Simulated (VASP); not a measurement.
# CdC2 (I4/mmm) in VASP: further runs

Runs on CdC2. Level: LDA. Tasks: single point, relaxation of cell and atoms.

Everything below comes from runs of VASP 6.6.1. Logs are shortened: lines on timing, memory, paths and dates and some standing lists are left out, and cuts for length are marked.

## Step 1: The cell of the first run

The structure is tetragonal, space group I4/mmm (No. 139). The conventional cell has a = 4.087 Å, b = 4.087 Å, c = 5.389 Å, α = 90.00°, β = 90.00°, γ = 90.00°. Cd (site symmetry 4/mmm) has 2 C at 2.08 Å within 2.7 Å. Within 1.7 Å of C (site symmetry 4mm) lie 1 C at 1.24 Å.

## Step 2: Single point, LDA

Input file INCAR:

```
SYSTEM = CdC2
ALGO = Normal ; EDIFF = 1E-6
ENCUT = 600 ; GGA = CA
GGA_COMPAT = .False. ; ISIF = 2
ISMEAR = 0 ; LASPH = .True.
LCHARG = .False. ; LREAL = .False.
LWAVE = .False. ; NBANDS = 21
NELM = 120 ; PREC = Accurate
SIGMA = 0.1
```

Input file KPOINTS:

```
k-points
0
Gamma
  8 8 8
  0 0 0
```

Input file POSCAR:

```
CdC2
1.0
   -2.0435788168      2.0435788168      2.6947303861
    2.0435788168     -2.0435788168      2.6947303861
    2.0435788168      2.0435788168     -2.6947303861
Cd C
1 2
Direct
    0.0000000000      0.0000000000      0.0000000000
    0.6148322777      0.6148322777      0.0000000000
    0.3851677223      0.3851677223      0.0000000000
```

Potentials or basis: VASP PAW LDA potentials, release 64 (Cd_sv_GW, C).

Run with:

```
cat potpaw_LDA.64/Cd_sv_GW/POTCAR potpaw_LDA.64/C/POTCAR > POTCAR
mpirun -np 1 vasp_std > vasp.out
```

OUTCAR:

```text
SYSTEM = CdC2
   EDIFF = 1E-6
   ENCUT = 600
   GGA = CA
   ISIF = 2
   ISMEAR = 0
   LASPH = .True.
   LREAL = .False.
   NELM = 120
   PREC = Accurate

 ion  position               nearest neighbor table
   1  0.000  0.000  0.000-   2 2.08   3 2.08
   2  0.615  0.615  0.000-   3 1.24   1 2.08
   3  0.385  0.385  0.000-   2 1.24   1 2.08

  LATTYP: Found a body centered tetragonal cell.
 ALAT       =     4.0871576336
 C/A-ratio  =     1.3186329609

  Lattice vectors:

 A1 = (  -2.0435788168,   2.0435788168,   2.6947303861)
 A2 = (   2.0435788168,  -2.0435788168,   2.6947303861)
 A3 = (   2.0435788168,   2.0435788168,  -2.6947303861)

Analysis of symmetry for initial positions (statically):
=====================================================================
 Subroutine PRICEL returns:
 Original cell was already a primitive cell.

 Routine SETGRP: Setting up the symmetry group for a
 body centered tetragonal supercell.

 Subroutine GETGRP returns: Found 16 space group operations
 (whereof 16 operations were pure point group operations)
 out of a pool of 16 trial point group operations.

The static configuration has the point symmetry D_4h.

Analysis of symmetry for dynamics (positions and initial velocities):
=====================================================================
 Subroutine PRICEL returns:
 Original cell was already a primitive cell.

 Routine SETGRP: Setting up the symmetry group for a
 body centered tetragonal supercell.

 Subroutine GETGRP returns: Found 16 space group operations
 (whereof 16 operations were pure point group operations)
 out of a pool of 16 trial point group operations.

The dynamic configuration has the point symmetry D_4h.

 Subroutine INISYM returns: Found 16 space group operations
 (whereof 16 operations are pure point group operations),
 and found     1 'primitive' translations

----------------------------------------------------------------------------------------

                                     Primitive cell

  volume of cell :      45.0151

  direct lattice vectors                    reciprocal lattice vectors
    -2.043578817  2.043578817  2.694730386     0.000000000  0.244668811  0.185547320
     2.043578817 -2.043578817  2.694730386     0.244668811  0.000000000  0.185547320
     2.043578817  2.043578817 -2.694730386     0.244668811  0.244668811  0.000000000

  length of vectors
     3.951455506  3.951455506  3.951455506     0.307067802  0.307067802  0.346013951

  position of ions in fractional coordinates (direct lattice)
     0.000000000  0.000000000  0.000000000
     0.614832278  0.614832278  0.000000000
     0.385167722  0.385167722  0.000000000

  ion indices of the primitive-cell ions
   primitive index   ion index
                 1           1
                 2           2
                 3           3

----------------------------------------------------------------------------------------

 KPOINTS: k-points

Automatic generation of k-mesh.
 Grid dimensions read from file:
 generate k-points for:    8    8    8

 Generating k-lattice:

  Cartesian coordinates                     Fractional coordinates (reciprocal lattice)
     0.000000000  0.030583601  0.023193415     0.125000000  0.000000000  0.000000000
     0.030583601  0.000000000  0.023193415     0.000000000  0.125000000  0.000000000
     0.030583601  0.030583601  0.000000000     0.000000000  0.000000000  0.125000000

  Length of vectors
     0.038383475  0.038383475  0.043251744

  Shift w.r.t. Gamma in fractional coordinates (k-lattice)
     0.000000000  0.000000000  0.000000000

 Subroutine IBZKPT returns following result:
 ===========================================

 Found     59 irreducible k-points:

 Following reciprocal coordinates:
            Coordinates               Weight
  0.000000  0.000000  0.000000      1.000000
  0.125000  0.000000  0.000000      8.000000
  0.250000  0.000000  0.000000      8.000000
  0.375000  0.000000  0.000000      8.000000
  0.500000  0.000000  0.000000      4.000000
  0.125000  0.125000  0.000000      8.000000
[... 16 lines left out ...]
  0.250000  0.125000  0.125000     16.000000
  0.375000  0.125000  0.125000      8.000000
 [... further k-points ...]
   k-points           NKPTS =     59   k-points in BZ     NKDIM =     59   number of bands    NBANDS=     21
   number of dos      NEDOS =    301   number of ions     NIONS =      3
   total plane-waves  NPLWV =  32768
   dimension x,y,z NGX =    32 NGY =   32 NGZ =   32
   dimension x,y,z NGXF=    64 NGYF=   64 NGZF=   64
   ions per type =               1   2
   NGX,Y,Z   is equivalent  to a cutoff of  13.46, 13.46, 13.46 a.u.
   NGXF,Y,Z  is equivalent  to a cutoff of  26.93, 26.93, 26.93 a.u.
 SYSTEM =  CdC2
   PREC   = accura    normal or accurate (medium, high low for compatibility)
   ISTART =      0    job   : 0-new  1-cont  2-samecut
   ICHARG =      2    charge: 1-file 2-atom 10-const
   ISPIN  =      1    spin polarized calculation?
   LNONCOLLINEAR =      F non collinear calculations
   LSORBIT =      F    spin-orbit coupling
   LASPH  =      T    aspherical Exc in radial PAW
   ENCUT  =  600.0 eV  44.10 Ry    6.64 a.u.   7.89  7.89  7.89*2*pi/ulx,y,z
   NELM   =    120;   NELMIN=  2; NELMDL= -5     # of ELM steps
   EDIFF  = 0.1E-05   stopping-criterion for ELM
   LREAL  =      F    real-space projection
   EDIFFG = 0.1E-04   stopping-criterion for IOM
   NSW    =      0    number of steps for IOM
   IBRION =     -1    ionic relax: 0-MD 1-quasi-New 2-CG
   NFREE  =      0    steps in history (QN), initial steepest desc. (CG)
   ISIF   =      2    stress and relaxation
   ISYM   =      2    0-nonsym 1-usesym 2-fastsym
   POTIM  = 0.5000    time-step for ionic-motion
   TEBEG  =    0.0;   TEEND  =   0.0 temperature during run
   PSTRESS=    0.0 pullay stress
   NELECT =      28.0000    total number of electrons
   NUPDOWN=      -1.0000    fix difference up-down
   EMIN   =  10.00;   EMAX   =-10.00  energy-range for DOS
   EFERMI =   0.00;   METHOD = LEGACY
   ISMEAR =     0;   SIGMA  =   0.10  broadening in eV -4-tet -1-fermi 0-gaus
   EFERMI_NEDOS =   21; number of points for ismear=-14 and -15
   IALGO  =     38    algorithm
   IMIX   =      4    mixing-type and parameters
     AMIX     =   0.40;   BMIX     =  1.00
     AMIX_MAG =   1.60;   BMIX_MAG =  1.00
  volume/ion in A,a.u.               =      15.01       101.26
  Fermi-wavevector in a.u.,A,eV,Ry     =   1.397467  2.640829 26.570998  1.952913
  Thomas-Fermi vector in A             =   2.520720
   LORBIT       =      0    0 simple, 1 ext, 2 COOP (PROOUT), +10 PAW based schemes
   GGA     = CA    functional components
   LHFCALC =     F    Hartree Fock is set to
   AEXX    =    0.0000 exact exchange contribution
   IVDW    =     0    specifies the selected vdW correction
   LEPSILON=     F    determine dielectric tensor
   LRPA    =     F    only Hartree local field effects (RPA)
 non-spin polarized calculation
 Gauss-broadening in eV      SIGMA  =   0.10
  energy-cutoff  :      600.00
  volume of cell :       45.02
 maximum number of plane-waves:      1538
   NGX = 15   NGY = 15   NGZ = 15

 number of electron      27.9999998 magnetization

 Free energy of the ion-electron system (eV)
  ---------------------------------------------------
  ext. energy  EPLUGINS =         0.00000000
  ---------------------------------------------------
  free energy    TOTEN  =       -18.28331843 eV

  energy without entropy =      -18.28331843  energy(sigma->0) =      -18.28331843

 E-fermi :   2.9452     XC(G=0): -10.6088

 val. band max:        2.4423962600   @ k =  -0.2500   0.2500   0.2500
 cond. band min:       5.6852668426   @ k =   0.5000   0.0000   0.0000
 fundamental gap:      3.2428705826
 Fermi energy:         2.9452038274

 k-point     1 :       0.0000    0.0000    0.0000
  band No.  band energies     occupation
      1     -98.1372      2.00000
      2     -59.5328      2.00000
      3     -59.5328      2.00000
      4     -59.4979      2.00000
      5     -10.9387      2.00000
      6      -5.7230      2.00000
[... 13 lines left out ...]
     20      13.5353      0.00000
     21      14.1939      0.00000

 k-point     2 :       0.1250    0.0000    0.0000
  band No.  band energies     occupation
      1     -98.1372      2.00000
      2     -59.5328      2.00000
      3     -59.5328      2.00000
      4     -59.4980      2.00000
      5     -10.8634      2.00000
      6      -5.8088      2.00000
[... 13 lines left out ...]
     20      13.2875      0.00000
     21      15.1001      0.00000

 k-point     3 :       0.2500    0.0000    0.0000
  band No.  band energies     occupation
      1     -98.1372      2.00000
      2     -59.5331      2.00000
      3     -59.5328      2.00000
      4     -59.4982      2.00000
      5     -10.6698      2.00000
      6      -6.0262      2.00000
[... 13 lines left out ...]
     20      13.4455      0.00000
     21      15.7700      0.00000

 k-point     4 :       0.3750    0.0000    0.0000
  band No.  band energies     occupation
      1     -98.1372      2.00000
      2     -59.5333      2.00000
      3     -59.5329      2.00000
      4     -59.4984      2.00000
      5     -10.4554      2.00000
      6      -6.2609      2.00000
[... 13 lines left out ...]
     20      13.8368      0.00000
     21      16.3695      0.00000

 k-point     5 :       0.5000    0.0000    0.0000
  band No.  band energies     occupation
      1     -98.1372      2.00000
      2     -59.5334      2.00000
      3     -59.5329      2.00000
      4     -59.4984      2.00000
      5     -10.3588      2.00000
      6      -6.3649      2.00000
[... 13 lines left out ...]
     20      14.0638      0.00000
     21      16.5850      0.00000
[... 382 lines left out ...]
     20      16.1018      0.00000
     21      17.6762      0.00000

 k-point    22 :       0.1250    0.1250    0.1250
  band No.  band energies     occupation
      1     -98.1372      2.00000
      2     -59.5332      2.00000
      3     -59.5329      2.00000
      4     -59.4982      2.00000
      5     -10.5798      2.00000
      6      -6.0084      2.00000
[... 13 lines left out ...]
     20      15.2399      0.00000
     21      16.0232      0.00000

 k-point    23 :       0.2500    0.1250    0.1250
  band No.  band energies     occupation
      1     -98.1372      2.00000
      2     -59.5333      2.00000
      3     -59.5331      2.00000
      4     -59.4984      2.00000
      5     -10.4189      2.00000
      6      -6.2332      2.00000
[... 13 lines left out ...]
     20      15.6604      0.00000
     21      16.7039      0.00000

 k-point    24 :       0.3750    0.1250    0.1250
  band No.  band energies     occupation
      1     -98.1372      2.00000
      2     -59.5334      2.00000
      3     -59.5332      2.00000
      4     -59.4985      2.00000
      5     -10.3484      2.00000
      6      -6.3269      2.00000
[... 13 lines left out ...]
     20      15.7205      0.00000
     21      17.0797      0.00000

 [... further k-points ...]

------------------------ aborting loop because EDIFF is reached ----------------------------------------

  FORCE on cell =-STRESS in cart. coord.  units (eV):
  Direction    XX          YY          ZZ          XY          YZ          ZX
  --------------------------------------------------------------------------------------
  -------------------------------------------------------------------------------------
  Total       -0.0671579     -0.0671579      0.1463089      0.0000000      0.0000000      0.0000000
  in kB       -2.3902855     -2.3902855      5.2074271      0.0000000      0.0000000      0.0000000
  external PRESSURE =       0.1422854 kB  Pullay stress =       0.0000000 kB

 VOLUME and BASIS-vectors are now :
 -----------------------------------------------------------------------------
  energy-cutoff  :      600.00
  volume of cell :       45.02
      direct lattice vectors                 reciprocal lattice vectors
    -2.043578817  2.043578817  2.694730386     0.000000000  0.244668811  0.185547320
     2.043578817 -2.043578817  2.694730386     0.244668811  0.000000000  0.185547320
     2.043578817  2.043578817 -2.694730386     0.244668811  0.244668811  0.000000000

 POSITION                                       TOTAL-FORCE (eV/Angst)
 -----------------------------------------------------------------------------------
      0.00000      0.00000      0.00000        -0.000000     -0.000000     -0.000000
      0.00000      0.00000      3.31361         0.000000      0.000000      0.051712
      0.00000      0.00000      2.07585         0.000000      0.000000     -0.051712
 -----------------------------------------------------------------------------------
    total drift:                                0.000000      0.000000      0.000000

  FREE ENERGIE OF THE ION-ELECTRON SYSTEM (eV)
  ---------------------------------------------------
  free  energy   TOTEN  =       -18.2833184336 eV

  energy  without entropy=      -18.2833184336  energy(sigma->0) =      -18.28331843
```

It took 28 s on 1 thread of Intel Xeon Platinum 8488C (Sapphire Rapids), shared host; peak memory 0.21 GiB.

Results:

```
Free energy            : -18.2833 eV
Pressure               : 0.0 GPa
Largest force          : 0.052 eV/Å
Band gap on the k mesh : 3.24 eV (least direct gap 3.83 eV)
```

Forces in eV/Å, atoms in the order of the input:
```
Cd   0.000  0.000  0.000
C    0.000  0.000  0.052
C    0.000  0.000 -0.052
```

A k mesh can miss the band edges.

[end of part 1 of 2]
